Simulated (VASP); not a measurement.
# Mg in VASP: single point with RPBE+D4

Aim: the single point of Mg with RPBE+D4.

Everything below comes from runs of VASP 6.6.1. Logs are shortened: lines on timing, memory, paths and dates and some standing lists are left out, and cuts for length are marked.

## 1. The cell of the first run

The cell holds a slab with vacuum, 4 atoms: a = 3.151 Å, b = 3.151 Å, c = 21.573 Å, α = 90.00°, β = 90.00°, γ = 120.00°.

## 2. Single point, RPBE+D4

File INCAR:

```
SYSTEM = Mg
  PREC = Accurate
  ENCUT = 520
  EDIFF = 1E-6
  ISMEAR = 0
  SIGMA = 0.1
  LREAL = .FALSE.
  LASPH = .TRUE.
  NELM = 120
  ALGO = Normal
  ISIF = 2
  LWAVE = .FALSE.
  LCHARG = .FALSE.
  LDIPOL = .TRUE.
  IDIPOL = 3
  DIPOL = 0.5 0.5 0.500
  GGA = RP
  IVDW = 13
  NBANDS = 12
  GGA_COMPAT = .FALSE.
  NELMDL = -8
```

File KPOINTS:

```
Automatic mesh
0
G
  9 9 1
  0 0 0
```

File POSCAR:

```
Mg
1.0
    3.1507531232      0.0000000000      0.0000000000
   -1.5753765616      2.7286322457      0.0000000000
    0.0000000000      0.0000000000     21.5730450679
Mg
4
Direct
    0.6666666667      0.3333333333      0.3244789958
    0.3333333333      0.6666666667      0.4414929986
    0.6666666667      0.3333333333      0.5571506550
    0.3333333333      0.6666666667      0.6771600136
```

Potentials or basis: VASP PAW PBE potentials, release 64 (Mg).

On the command line:

```bash
$ cat potpaw_PBE.64/Mg/POTCAR > POTCAR
$ mpirun -np 1 vasp_std > vasp.out
```

OUTCAR:

```text
SYSTEM = Mg
   PREC = Accurate
   ENCUT = 520
   EDIFF = 1E-6
   ISMEAR = 0
   LREAL = .FALSE.
   LASPH = .TRUE.
   NELM = 120
   ISIF = 2
   GGA = RP
   IVDW = 13
   NELMDL = -8

 ion  position               nearest neighbor table
   1  0.667  0.333  0.324-   2 3.11   2 3.11   2 3.11
   2  0.333  0.667  0.441-   3 3.09   3 3.09   3 3.09   1 3.11   1 3.11   1 3.11
   3  0.667  0.333  0.557-   2 3.09   2 3.09   2 3.09   4 3.16   4 3.16   4 3.16
   4  0.333  0.667  0.677-   3 3.16   3 3.16   3 3.16

  LATTYP: Found a hexagonal cell.
 ALAT       =     3.1507531232
 C/A-ratio  =     6.8469487213

  Lattice vectors:

 A1 = (   3.1507531232,   0.0000000000,   0.0000000000)
 A2 = (  -1.5753765616,   2.7286322457,   0.0000000000)
 A3 = (   0.0000000000,   0.0000000000,  21.5730450679)

Analysis of symmetry for initial positions (statically):
=====================================================================
 Subroutine PRICEL returns:
 Original cell was already a primitive cell.

 Routine SETGRP: Setting up the symmetry group for a
 hexagonal supercell.

 Subroutine GETGRP returns: Found  6 space group operations
 (whereof  6 operations were pure point group operations)
 out of a pool of 24 trial point group operations.

The static configuration has the point symmetry C_3v.

Analysis of symmetry for dynamics (positions and initial velocities):
=====================================================================
 Subroutine PRICEL returns:
 Original cell was already a primitive cell.

 Routine SETGRP: Setting up the symmetry group for a
 hexagonal supercell.

 Subroutine GETGRP returns: Found  6 space group operations
 (whereof  6 operations were pure point group operations)
 out of a pool of 24 trial point group operations.

The dynamic configuration has the point symmetry C_3v.

 Subroutine INISYM returns: Found  6 space group operations
 (whereof  6 operations are pure point group operations),
 and found     1 'primitive' translations

----------------------------------------------------------------------------------------

                                     Primitive cell

  volume of cell :     185.4688

  direct lattice vectors                    reciprocal lattice vectors
     3.150753123  0.000000000  0.000000000     0.317384435  0.183241989  0.000000000
    -1.575376562  2.728632246  0.000000000     0.000000000  0.366483978  0.000000000
     0.000000000  0.000000000 21.573045068     0.000000000  0.000000000  0.046354142

  length of vectors
     3.150753123  3.150753123 21.573045068     0.366483978  0.366483978  0.046354142

  position of ions in fractional coordinates (direct lattice)
     0.666666667  0.333333333  0.324478996
     0.333333333  0.666666667  0.441492999
     0.666666667  0.333333333  0.557150655
     0.333333333  0.666666667  0.677160014

  ion indices of the primitive-cell ions
   primitive index   ion index
                 1           1
                 2           2
                 3           3
                 4           4

----------------------------------------------------------------------------------------

 KPOINTS: Automatic mesh

Automatic generation of k-mesh.
 Grid dimensions read from file:
 generate k-points for:    9    9    1

 Generating k-lattice:

  Cartesian coordinates                     Fractional coordinates (reciprocal lattice)
     0.035264937  0.020360221  0.000000000     0.111111111  0.000000000  0.000000000
     0.000000000  0.040720442  0.000000000     0.000000000  0.111111111  0.000000000
     0.000000000  0.000000000  0.046354142     0.000000000  0.000000000  1.000000000

  Length of vectors
     0.040720442  0.040720442  0.046354142

  Shift w.r.t. Gamma in fractional coordinates (k-lattice)
     0.000000000  0.000000000  0.000000000

 Subroutine IBZKPT returns following result:
 ===========================================

 Found     12 irreducible k-points:

 Following reciprocal coordinates:
            Coordinates               Weight
  0.000000  0.000000  0.000000      1.000000
  0.111111  0.000000  0.000000      6.000000
  0.222222 -0.000000  0.000000      6.000000
  0.333333  0.000000  0.000000      6.000000
  0.444444 -0.000000  0.000000      6.000000
  0.111111  0.111111  0.000000      6.000000
  0.222222  0.111111  0.000000     12.000000
  0.333333  0.111111  0.000000     12.000000
  0.444444  0.111111  0.000000      6.000000
  0.222222  0.222222  0.000000      6.000000
  0.333333  0.222222  0.000000     12.000000
  0.333333  0.333333  0.000000      2.000000
   k-points           NKPTS =     12   k-points in BZ     NKDIM =     12   number of bands    NBANDS=     12
   number of dos      NEDOS =    301   number of ions     NIONS =      4
   total plane-waves  NPLWV =  92160
   dimension x,y,z NGX =    24 NGY =   24 NGZ =  160
   dimension x,y,z NGXF=    48 NGYF=   48 NGZF=  320
   ions per type =               4
   NGX,Y,Z   is equivalent  to a cutoff of  12.66, 12.66, 12.33 a.u.
   NGXF,Y,Z  is equivalent  to a cutoff of  25.33, 25.33, 24.66 a.u.
 SYSTEM =  Mg
   PREC   = accura    normal or accurate (medium, high low for compatibility)
   ISTART =      0    job   : 0-new  1-cont  2-samecut
   ICHARG =      2    charge: 1-file 2-atom 10-const
   ISPIN  =      1    spin polarized calculation?
   LNONCOLLINEAR =      F non collinear calculations
   LSORBIT =      F    spin-orbit coupling
   LASPH  =      T    aspherical Exc in radial PAW
   ENCUT  =  520.0 eV  38.22 Ry    6.18 a.u.   5.86  5.86 40.11*2*pi/ulx,y,z
   NELM   =    120;   NELMIN=  2; NELMDL= -8     # of ELM steps
   EDIFF  = 0.1E-05   stopping-criterion for ELM
   LREAL  =      F    real-space projection
[... 7 lines left out ...]
   TEBEG  =    0.0;   TEEND  =   0.0 temperature during run
   PSTRESS=    0.0 pullay stress
   NELECT =       8.0000    total number of electrons
   NUPDOWN=      -1.0000    fix difference up-down
   EMIN   =  10.00;   EMAX   =-10.00  energy-range for DOS
   EFERMI =   0.00;   METHOD = LEGACY
   ISMEAR =     0;   SIGMA  =   0.10  broadening in eV -4-tet -1-fermi 0-gaus
   EFERMI_NEDOS =   21; number of points for ismear=-14 and -15
   IALGO  =     38    algorithm
   IMIX   =      4    mixing-type and parameters
     AMIX     =   0.40;   BMIX     =  1.00
     AMIX_MAG =   1.60;   BMIX_MAG =  1.00
  volume/ion in A,a.u.               =      46.37       312.90
  Fermi-wavevector in a.u.,A,eV,Ry     =   0.574136  1.084959  4.484913  0.329632
  Thomas-Fermi vector in A             =   1.615702
   LORBIT       =      0    0 simple, 1 ext, 2 COOP (PROOUT), +10 PAW based schemes
   GGA     = RP    functional components
   LHFCALC =     F    Hartree Fock is set to
   AEXX    =    0.0000 exact exchange contribution
   IVDW    =    13    specifies the selected vdW correction
   LEPSILON=     F    determine dielectric tensor
   LRPA    =     F    only Hartree local field effects (RPA)
 non-spin polarized calculation
 Gauss-broadening in eV      SIGMA  =   0.10
  energy-cutoff  :      520.00
  volume of cell :      185.47
 maximum number of plane-waves:      5018
 NGX is ok and might be reduce to    24

 dipolmoment           0.000000      0.000000      0.021565 electrons x Angstroem

 number of electron       8.0000000 magnetization

 dipolmoment           0.000000      0.000000     -0.000360 electrons x Angstroem

 Free energy of the ion-electron system (eV)
  ---------------------------------------------------
  ext. energy  EPLUGINS =         0.00000000
  ---------------------------------------------------
  free energy    TOTEN  =        -4.72823715 eV

  energy without entropy =       -4.71612424  energy(sigma->0) =       -4.72218069

 E-fermi :  -0.5338     XC(G=0):  -4.8594

 val. band max:       -0.6163109134   @ k =   0.2222  -0.0000   0.0000
 cond. band min:      -0.4820122126   @ k =   0.2222   0.2222   0.0000
 fundamental gap:      0.1342987009
 Fermi energy:        -0.5338170869

 k-point     1 :       0.0000    0.0000    0.0000
  band No.  band energies     occupation
      1      -7.3122      2.00000
      2      -6.4725      2.00000
      3      -5.1335      2.00000
      4      -3.2772      2.00000
      5      -1.5464      2.00000
      6       0.7815      0.00000
      7       2.2455      0.00000
      8       3.3011      0.00000
      9       3.5434      0.00000
     10       5.6638      0.00000
     11       5.8239      0.00000
     12       8.7782      0.00000

 k-point     2 :       0.1111    0.0000    0.0000
  band No.  band energies     occupation
      1      -7.0629      2.00000
      2      -6.2248      2.00000
      3      -4.8881      2.00000
      4      -3.0336      2.00000
      5      -1.3139      2.00000
      6       1.0144      0.00000
      7       2.4861      0.00000
      8       3.5407      0.00000
      9       3.7803      0.00000
     10       5.8857      0.00000
     11       6.0418      0.00000
     12       7.7874      0.00000

 k-point     3 :       0.2222   -0.0000    0.0000
  band No.  band energies     occupation
      1      -6.3190      2.00000
      2      -5.4859      2.00000
      3      -4.1565      2.00000
      4      -2.3103      2.00000
      5      -0.6163      1.75664
      6       1.6832      0.00000
      7       3.1847      0.00000
      8       4.1795      0.00000
      9       4.4109      0.00000
     10       4.5781      0.00000
     11       5.2576      0.00000
     12       6.2300      0.00000
[... 106 lines left out ...]
 k-point    11 :       0.3333    0.2222    0.0000
  band No.  band energies     occupation
      1      -2.6970      2.00000
      2      -1.9029      2.00000
      3      -0.7258      1.99337
      4      -0.6377      1.85817
      5       0.3712      0.00000
      6       1.0105      0.00000
      7       1.4169      0.00000
      8       1.8469      0.00000
      9       2.6301      0.00000
     10       2.9576      0.00000
     11       3.6011      0.00000
     12       3.8360      0.00000

 k-point    12 :       0.3333    0.3333    0.0000
  band No.  band energies     occupation
      1      -0.9220      2.00000
      2      -0.8326      1.99998
      3      -0.8129      1.99992
      4      -0.1639      0.00000
      5      -0.1397      0.00000
      6      -0.1056      0.00000
      7       1.0478      0.00000
      8       1.8853      0.00000
      9       1.8891      0.00000
     10       2.7562      0.00000
     11       3.6676      0.00000
     12       3.6812      0.00000

------------------------ aborting loop because EDIFF is reached ----------------------------------------

 vacuum level on the upper side and lower side of the slab       (xc-potential included)        -0.234        -0.222

  DFT-D4 for vdW energy calculation

  Edisp (eV):   -0.72834

  FORCE on cell =-STRESS in cart. coord.  units (eV):
  Direction    XX          YY          ZZ          XY          YZ          ZX
  --------------------------------------------------------------------------------------
  -------------------------------------------------------------------------------------
  Total       0.04872     0.04872     1.00551    -0.00000     0.00000     0.00000
  in kB       0.42091     0.42091     8.68613    -0.00000     0.00000     0.00000
  external pressure =        3.18 kB  Pullay stress =        0.00 kB

 VOLUME and BASIS-vectors are now :
 -----------------------------------------------------------------------------
  energy-cutoff  :      520.00
  volume of cell :      185.47
      direct lattice vectors                 reciprocal lattice vectors
     3.150753123  0.000000000  0.000000000     0.317384435  0.183241989  0.000000000
    -1.575376562  2.728632246  0.000000000     0.000000000  0.366483978  0.000000000
     0.000000000  0.000000000 21.573045068     0.000000000  0.000000000  0.046354142

 POSITION                                       TOTAL-FORCE (eV/Angst)
 -----------------------------------------------------------------------------------
      1.57538      0.90954      7.00000        -0.000000      0.000000     -0.187944
     -0.00000      1.81909      9.52435         0.000000      0.000000      0.063802
      1.57538      0.90954     12.01944         0.000000     -0.000000      0.034136
     -0.00000      1.81909     14.60840        -0.000000     -0.000000      0.090005
 -----------------------------------------------------------------------------------
    total drift:                                0.000000     -0.000000     -0.000001

  FREE ENERGIE OF THE ION-ELECTRON SYSTEM (eV)
  ---------------------------------------------------
  free  energy   TOTEN  =        -5.4565732238 eV

  energy  without entropy=       -5.4444603091  energy(sigma->0) =       -5.45051677

 vacuum level on the upper side and lower side of the slab         3.019         3.032
```

It took 45 s on 1 thread of Intel Xeon 8481C, shared host; peak memory 0.28 GiB.

Results:

* Free energy: -5.4566 eV
* Largest force: 0.188 eV/Å
* Band gap on the k mesh: zero (bands 4 and 5 overlap by 1.38 eV)
* Dispersion energy per atom: -0.182 eV

Forces in eV/Å, atoms in the order of the input:
```
Mg   0.000  0.000 -0.188
Mg   0.000  0.000  0.064
Mg   0.000  0.000  0.034
Mg   0.000  0.000  0.090
```

Levels at points of the mesh, in eV from the Fermi level:
```tsv
k point	band 1	band 2	band 3	band 4	band 5	band 6	band 7	band 8	band 9
(0.00, 0.00, 0.00)	-6.78	-5.94	-4.60	-2.74	-1.01	1.32	2.78	3.83	4.08
```

Caveat: the PAW data sets were made with another functional, which shifts forces and pressure a little.

The gap in the log of VASP goes by the Fermi energy; the results here count the filled bands.